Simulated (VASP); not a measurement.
# Mg3BeTe4 (P-43m) in VASP: single point with PBE

Aim: the single point of Mg3BeTe4 with PBE.

Program: VASP 6.6.1. These are calculated values, not measurements. Logs are shortened: lines on timing, memory, paths and dates and some standing lists are left out, and cuts for length are marked.

### Step 1. The cell of the first run

The structure is cubic, space group P-43m (No. 215). Conventional cell: a = 6.311 Å, b = 6.311 Å, c = 6.311 Å, α = 90.00°, β = 90.00°, γ = 90.00°. Within 3.7 Å of Mg (site symmetry -42m) lie 4 Te at 2.81 Å. Within 3.3 Å of Be (site symmetry -43m) lie 4 Te at 2.53 Å. Te (site symmetry 3m) has 1 Be at 2.53 Å and 3 Mg at 2.81 Å within 3.3 Å.

The cell was generated, and may not be a known phase.

### Step 2. Single point, PBE

File INCAR:

```
ALGO     = Normal         # electronic algorithm
EDIFF    = 1E-6           # SCF threshold, eV
ENCUT    = 600            # plane-wave cutoff, eV
GGA      = PE             # functional
GGA_COMPAT= False        
ISIF     = 2              # what is computed and relaxed
ISMEAR   = 0              # smearing method
LASPH    = True           # aspherical terms in the spheres
LCHARG   = False          # write CHGCAR
LREAL    = False          # projectors in reciprocal space
LWAVE    = False          # write WAVECAR
NBANDS   = 26             # bands
NELM     = 120            # most SCF steps
PREC     = Accurate       # precision mode
SIGMA    = 0.2            # smearing width, eV
```

File KPOINTS:

```
k-points
0
Gamma
  3 3 3
```

File POSCAR:

```
Mg3BeTe4
1.0
    6.3106354986      0.0000000000      0.0000000000
    0.0000000000      6.3106354986      0.0000000000
    0.0000000000      0.0000000000      6.3106354986
Mg Be Te
3 1 4
Direct
    0.0000000000      0.5000000000      0.5000000000
    0.5000000000      0.5000000000      0.0000000000
    0.5000000000      0.0000000000      0.5000000000
    0.0000000000      0.0000000000      0.0000000000
    0.7686147192      0.7686147192      0.2313852808
    0.7686147192      0.2313852808      0.7686147192
    0.2313852808      0.7686147192      0.7686147192
    0.2313852808      0.2313852808      0.2313852808
```

Potentials or basis: VASP PAW PBE potentials, release 64 (Mg, Be, Te).

Launch:

```sh
> cat potpaw_PBE.64/Mg/POTCAR potpaw_PBE.64/Be/POTCAR potpaw_PBE.64/Te/POTCAR > POTCAR
> mpirun -np 1 vasp_std > vasp.out
```

OUTCAR:

```text
EDIFF = 1E-6
   ENCUT = 600
   GGA = PE
   ISIF = 2
   ISMEAR = 0
   LASPH = True
   LREAL = False
   NELM = 120
   PREC = Accurate

 ion  position               nearest neighbor table
   1  0.000  0.500  0.500-   5 2.81   6 2.81   7 2.81   8 2.81
   2  0.500  0.500  0.000-   5 2.81   6 2.81   7 2.81   8 2.81
   3  0.500  0.000  0.500-   5 2.81   6 2.81   7 2.81   8 2.81
   4  0.000  0.000  0.000-   5 2.53   6 2.53   7 2.53   8 2.53
   5  0.769  0.769  0.231-   4 2.53   2 2.81   3 2.81   1 2.81
   6  0.769  0.231  0.769-   4 2.53   2 2.81   3 2.81   1 2.81
   7  0.231  0.769  0.769-   4 2.53   2 2.81   3 2.81   1 2.81
   8  0.231  0.231  0.231-   4 2.53   2 2.81   3 2.81   1 2.81

  LATTYP: Found a simple cubic cell.
 ALAT       =     6.3106354986

  Lattice vectors:

 A1 = (   6.3106354986,   0.0000000000,   0.0000000000)
 A2 = (   0.0000000000,   6.3106354986,   0.0000000000)
 A3 = (   0.0000000000,   0.0000000000,   6.3106354986)

Analysis of symmetry for initial positions (statically):
=====================================================================
 Subroutine PRICEL returns:
 Original cell was already a primitive cell.

 Routine SETGRP: Setting up the symmetry group for a
 simple cubic supercell.

 Subroutine GETGRP returns: Found 24 space group operations
 (whereof 24 operations were pure point group operations)
 out of a pool of 48 trial point group operations.

The static configuration has the point symmetry T_d .

Analysis of symmetry for dynamics (positions and initial velocities):
=====================================================================
 Subroutine PRICEL returns:
 Original cell was already a primitive cell.

 Routine SETGRP: Setting up the symmetry group for a
 simple cubic supercell.

 Subroutine GETGRP returns: Found 24 space group operations
 (whereof 24 operations were pure point group operations)
 out of a pool of 48 trial point group operations.

The dynamic configuration has the point symmetry T_d .

 Subroutine INISYM returns: Found 24 space group operations
 (whereof 24 operations are pure point group operations),
 and found     1 'primitive' translations

----------------------------------------------------------------------------------------

                                     Primitive cell

  volume of cell :     251.3155

  direct lattice vectors                    reciprocal lattice vectors
     6.310635499  0.000000000  0.000000000     0.158462646  0.000000000  0.000000000
     0.000000000  6.310635499  0.000000000     0.000000000  0.158462646  0.000000000
     0.000000000  0.000000000  6.310635499     0.000000000  0.000000000  0.158462646

  length of vectors
     6.310635499  6.310635499  6.310635499     0.158462646  0.158462646  0.158462646

  position of ions in fractional coordinates (direct lattice)
     0.000000000  0.500000000  0.500000000
     0.500000000  0.500000000  0.000000000
     0.500000000  0.000000000  0.500000000
     0.000000000  0.000000000  0.000000000
     0.768614719  0.768614719  0.231385281
     0.768614719  0.231385281  0.768614719
     0.231385281  0.768614719  0.768614719
     0.231385281  0.231385281  0.231385281

  ion indices of the primitive-cell ions
   primitive index   ion index
                 1           1
                 2           2
                 3           3
                 4           4
                 5           5
                 6           6
                 7           7
                 8           8

----------------------------------------------------------------------------------------

 KPOINTS: k-points

Automatic generation of k-mesh.
 Grid dimensions read from file:
 generate k-points for:    3    3    3

 Generating k-lattice:

  Cartesian coordinates                     Fractional coordinates (reciprocal lattice)
     0.052820882  0.000000000  0.000000000     0.333333333  0.000000000  0.000000000
     0.000000000  0.052820882  0.000000000     0.000000000  0.333333333  0.000000000
     0.000000000  0.000000000  0.052820882     0.000000000  0.000000000  0.333333333

  Length of vectors
     0.052820882  0.052820882  0.052820882

  Shift w.r.t. Gamma in fractional coordinates (k-lattice)
     0.000000000  0.000000000  0.000000000

 Subroutine IBZKPT returns following result:
 ===========================================

 Found      4 irreducible k-points:

 Following reciprocal coordinates:
            Coordinates               Weight
  0.000000  0.000000  0.000000      1.000000
  0.333333  0.000000  0.000000      6.000000
  0.333333  0.333333  0.000000     12.000000
  0.333333  0.333333  0.333333      8.000000
   k-points           NKPTS =      4   k-points in BZ     NKDIM =      4   number of bands    NBANDS=     26
   number of dos      NEDOS =    301   number of ions     NIONS =      8
   total plane-waves  NPLWV = 125000
   dimension x,y,z NGX =    50 NGY =   50 NGZ =   50
   dimension x,y,z NGXF=   100 NGYF=  100 NGZF=  100
   ions per type =               3   1   4
   NGX,Y,Z   is equivalent  to a cutoff of  13.17, 13.17, 13.17 a.u.
   NGXF,Y,Z  is equivalent  to a cutoff of  26.34, 26.34, 26.34 a.u.
 SYSTEM =  unknown system
   PREC   = accura    normal or accurate (medium, high low for compatibility)
   ISTART =      0    job   : 0-new  1-cont  2-samecut
   ICHARG =      2    charge: 1-file 2-atom 10-const
   ISPIN  =      1    spin polarized calculation?
   LNONCOLLINEAR =      F non collinear calculations
   LSORBIT =      F    spin-orbit coupling
   LASPH  =      T    aspherical Exc in radial PAW
   ENCUT  =  600.0 eV  44.10 Ry    6.64 a.u.  12.60 12.60 12.60*2*pi/ulx,y,z
   NELM   =    120;   NELMIN=  2; NELMDL= -5     # of ELM steps
   EDIFF  = 0.1E-05   stopping-criterion for ELM
   LREAL  =      F    real-space projection
   EDIFFG = 0.1E-04   stopping-criterion for IOM
   NSW    =      0    number of steps for IOM
   IBRION =     -1    ionic relax: 0-MD 1-quasi-New 2-CG
   NFREE  =      0    steps in history (QN), initial steepest desc. (CG)
   ISIF   =      2    stress and relaxation
   ISYM   =      2    0-nonsym 1-usesym 2-fastsym
   POTIM  = 0.5000    time-step for ionic-motion
   TEBEG  =    0.0;   TEEND  =   0.0 temperature during run
   PSTRESS=    0.0 pullay stress
   NELECT =      32.0000    total number of electrons
   NUPDOWN=      -1.0000    fix difference up-down
   EMIN   =  10.00;   EMAX   =-10.00  energy-range for DOS
   EFERMI =   0.00;   METHOD = LEGACY
   ISMEAR =     0;   SIGMA  =   0.20  broadening in eV -4-tet -1-fermi 0-gaus
   EFERMI_NEDOS =   21; number of points for ismear=-14 and -15
   IALGO  =     38    algorithm
   IMIX   =      4    mixing-type and parameters
     AMIX     =   0.40;   BMIX     =  1.00
     AMIX_MAG =   1.60;   BMIX_MAG =  1.00
  volume/ion in A,a.u.               =      31.41       212.00
  Fermi-wavevector in a.u.,A,eV,Ry     =   0.823604  1.556386  9.229150  0.678323
  Thomas-Fermi vector in A             =   1.935143
   LORBIT       =      0    0 simple, 1 ext, 2 COOP (PROOUT), +10 PAW based schemes
   GGA     = PE    functional components
   LHFCALC =     F    Hartree Fock is set to
   AEXX    =    0.0000 exact exchange contribution
   IVDW    =     0    specifies the selected vdW correction
   LEPSILON=     F    determine dielectric tensor
   LRPA    =     F    only Hartree local field effects (RPA)
 non-spin polarized calculation
 Gauss-broadening in eV      SIGMA  =   0.20
  energy-cutoff  :      600.00
  volume of cell :      251.32
 maximum number of plane-waves:      8429
 NGX is ok and might be reduce to    50

 number of electron      32.0000003 magnetization

 Free energy of the ion-electron system (eV)
  ---------------------------------------------------
  ext. energy  EPLUGINS =         0.00000000
  ---------------------------------------------------
  free energy    TOTEN  =       -26.51079926 eV

  energy without entropy =      -26.51079926  energy(sigma->0) =      -26.51079926

 E-fermi :   3.2731     XC(G=0):  -8.0222

 val. band max:        2.3772066775   @ k =   0.0000   0.0000   0.0000
 cond. band min:       4.7015544174   @ k =   0.0000   0.0000   0.0000
 fundamental gap:      2.3243477399
 Fermi energy:         3.2731486302

 k-point     1 :       0.0000    0.0000    0.0000
  band No.  band energies     occupation
      1      -8.1855      2.00000
      2      -7.2037      2.00000
      3      -7.2037      2.00000
      4      -7.2037      2.00000
      5      -1.5411      2.00000
      6      -0.8238      2.00000
      7      -0.8238      2.00000
      8       0.6627      2.00000
      9       0.6627      2.00000
     10       0.6627      2.00000
     11       1.1300      2.00000
     12       1.1300      2.00000
     13       1.1300      2.00000
     14       2.3772      2.00000
     15       2.3772      2.00000
     16       2.3772      2.00000
     17       4.7016      0.00000
     18       5.0617      0.00000
     19       5.0617      0.00000
     20       5.0617      0.00000
     21       5.6979      0.00000
     22       5.6979      0.00000
     23       5.7473      0.00000
     24       7.3921      0.00000
     25       7.3921      0.00000
     26       7.3921      0.00000

 k-point     2 :       0.3333    0.0000    0.0000
  band No.  band energies     occupation
      1      -7.9995      2.00000
      2      -7.4670      2.00000
      3      -7.1969      2.00000
      4      -7.1969      2.00000
      5      -1.2618      2.00000
      6      -0.5193      2.00000
      7      -0.3043      2.00000
      8       0.2450      2.00000
      9       0.4954      2.00000
     10       0.4954      2.00000
     11       0.4997      2.00000
     12       1.1139      2.00000
     13       1.2878      2.00000
     14       1.2878      2.00000
     15       2.0186      2.00000
     16       2.0186      2.00000
     17       5.3902      0.00000
     18       5.9267      0.00000
     19       6.1710      0.00000
     20       6.1710      0.00000
     21       6.2408      0.00000
     22       6.6952      0.00000
     23       6.9985      0.00000
     24       7.0681      0.00000
     25       8.1317      0.00000
     26       8.1317      0.00000

 k-point     3 :       0.3333    0.3333    0.0000
  band No.  band energies     occupation
      1      -7.8411      2.00000
      2      -7.4071      2.00000
      3      -7.3905      2.00000
      4      -7.2520      2.00000
      5      -1.1122      2.00000
      6      -0.5936      2.00000
      7      -0.3699      2.00000
      8      -0.0097      2.00000
      9       0.2028      2.00000
     10       0.4298      2.00000
     11       0.7253      2.00000
     12       1.1129      2.00000
     13       1.3499      2.00000
     14       1.5863      2.00000
     15       1.5919      2.00000
     16       2.1963      2.00000
     17       5.6340      0.00000
     18       6.3327      0.00000
     19       6.6124      0.00000
     20       6.7123      0.00000
     21       6.8215      0.00000
     22       7.1513      0.00000
     23       7.4628      0.00000
     24       7.8194      0.00000
     25       7.9201      0.00000
     26       8.1579      0.00000

 k-point     4 :       0.3333    0.3333    0.3333
  band No.  band energies     occupation
      1      -7.7182      2.00000
      2      -7.4014      2.00000
      3      -7.3771      2.00000
      4      -7.3771      2.00000
      5      -1.3451      2.00000
      6      -0.9131      2.00000
      7      -0.9131      2.00000
      8      -0.6030      2.00000
      9       0.9013      2.00000
     10       1.0731      2.00000
     11       1.0731      2.00000
     12       1.4808      2.00000
     13       1.4808      2.00000
     14       1.7210      2.00000
     15       2.0418      2.00000
     16       2.0418      2.00000
     17       5.2368      0.00000
     18       6.1252      0.00000
     19       6.1252      0.00000
     20       6.1429      0.00000
     21       6.9447      0.00000
     22       7.4645      0.00000
     23       7.4645      0.00000
     24       7.6415      0.00000
     25       7.6415      0.00000
     26       8.5201      0.00000

------------------------ aborting loop because EDIFF is reached ----------------------------------------

  FORCE on cell =-STRESS in cart. coord.  units (eV):
  Direction    XX          YY          ZZ          XY          YZ          ZX
  --------------------------------------------------------------------------------------
  -------------------------------------------------------------------------------------
  Total       -0.3298171     -0.3298171     -0.3298171      0.0000000      0.0000000      0.0000000
  in kB       -2.1026380     -2.1026380     -2.1026380      0.0000000      0.0000000      0.0000000
  external PRESSURE =      -2.1026380 kB  Pullay stress =       0.0000000 kB

 VOLUME and BASIS-vectors are now :
 -----------------------------------------------------------------------------
  energy-cutoff  :      600.00
  volume of cell :      251.32
      direct lattice vectors                 reciprocal lattice vectors
     6.310635499  0.000000000  0.000000000     0.158462646  0.000000000  0.000000000
     0.000000000  6.310635499  0.000000000     0.000000000  0.158462646  0.000000000
     0.000000000  0.000000000  6.310635499     0.000000000  0.000000000  0.158462646

 POSITION                                       TOTAL-FORCE (eV/Angst)
 -----------------------------------------------------------------------------------
      0.00000      3.15532      3.15532        -0.000000      0.000000      0.000000
      3.15532      3.15532      0.00000        -0.000000      0.000000      0.000000
      3.15532      0.00000      3.15532         0.000000      0.000000      0.000000
      0.00000      0.00000      0.00000        -0.000000      0.000000      0.000000
      4.85045      4.85045      1.46019         0.072193      0.072193     -0.072193
      4.85045      1.46019      4.85045         0.072193     -0.072193      0.072193
      1.46019      4.85045      4.85045        -0.072193      0.072193      0.072193
      1.46019      1.46019      1.46019        -0.072193     -0.072193     -0.072193
 -----------------------------------------------------------------------------------
    total drift:                               -0.000000     -0.000000     -0.000000

  FREE ENERGIE OF THE ION-ELECTRON SYSTEM (eV)
  ---------------------------------------------------
  free  energy   TOTEN  =       -26.5107992556 eV

  energy  without entropy=      -26.5107992556  energy(sigma->0) =      -26.51079926
```

It took 56 s on 1 thread of Intel Xeon (Emerald Rapids), shared host; peak memory 0.35 GiB.

Results:

| Quantity | Value |
| --- | --- |
| Free energy | -26.5108 eV |
| Pressure | -0.2 GPa |
| Largest force | 0.125 eV/Å |
| Band gap on the k mesh | 2.32 eV |

Forces on the atoms (eV/Å):
```
Mg   0.000  0.000  0.000
Mg   0.000  0.000  0.000
Mg   0.000  0.000  0.000
Be   0.000  0.000  0.000
Te   0.072  0.072 -0.072
Te   0.072 -0.072  0.072
Te  -0.072  0.072  0.072
Te  -0.072 -0.072 -0.072
```

Levels at points of the mesh, in eV from the valence-band top:
```
           k point  band 13  band 14  band 15  band 16  band 17  band 18  band 19  band 20
(0.00, 0.00, 0.00)    -1.25     0.00     0.00     0.00     2.32     2.68     2.68     2.68
```

Caveat: spin-orbit coupling is left out, which moves the levels of the heavy elements.
